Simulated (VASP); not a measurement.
Input of a VASP 6.6.1 run:

The input INCAR:

```
PREC = Accurate ; ENCUT = 520
EDIFF = 1E-6 ; ISMEAR = 0
SIGMA = 0.1 ; LREAL = False
LASPH = True ; NELM = 60
ALGO = Normal ; ISIF = 2
LWAVE = False ; LCHARG = False
GGA = PE ; NBANDS = 14
```

Contents of KPOINTS:

```
regular mesh
0
Gamma
  6 6 6
```

The input POSCAR:

```
HfB
1.0
    1.6908557600      0.9762160300      2.4797627300
   -1.6908557600      0.9762160300      2.4797627300
    0.0000000000     -1.9524320600      2.4797627300
Hf B
1 1
Direct
    0.4700077800      0.4700077800      0.4700077800
    0.0299922200      0.0299922200      0.0299922200
```

Potentials or basis: VASP PAW PBE potentials, release 64 (Hf_pv, B).

Launch:

```console
$ cat potpaw_PBE.64/Hf_pv/POTCAR potpaw_PBE.64/B/POTCAR > POTCAR
$ mpirun -np 1 vasp_std > vasp.out
```

Problem. What does it give for the band gap on the k mesh?

Solution. Zero (an odd number of electrons rules out a gap without spin polarisation).

Problem. Estimate the largest force.

Solution. 3.652 eV/Å.

Forces in eV/Å, atoms in the order of the input:
```
Hf   0.000  0.000  3.652
B    0.000  0.000 -3.652
```

Caveat: the k points lie up to 0.38 Å⁻¹ apart, too coarse for converged energies and pressures of a metal; spin-orbit coupling is left out, which moves the levels of the heavy elements; an odd number of electrons without spin polarisation forces a metal; a magnetic or distorted state may lie lower.

Run time: the PBE single point behind this (2 atoms in its input) took 4.1 s of wall time on one MPI rank of AMD EPYC 9R45 (Zen 5). The host was shared, so the time is rough.
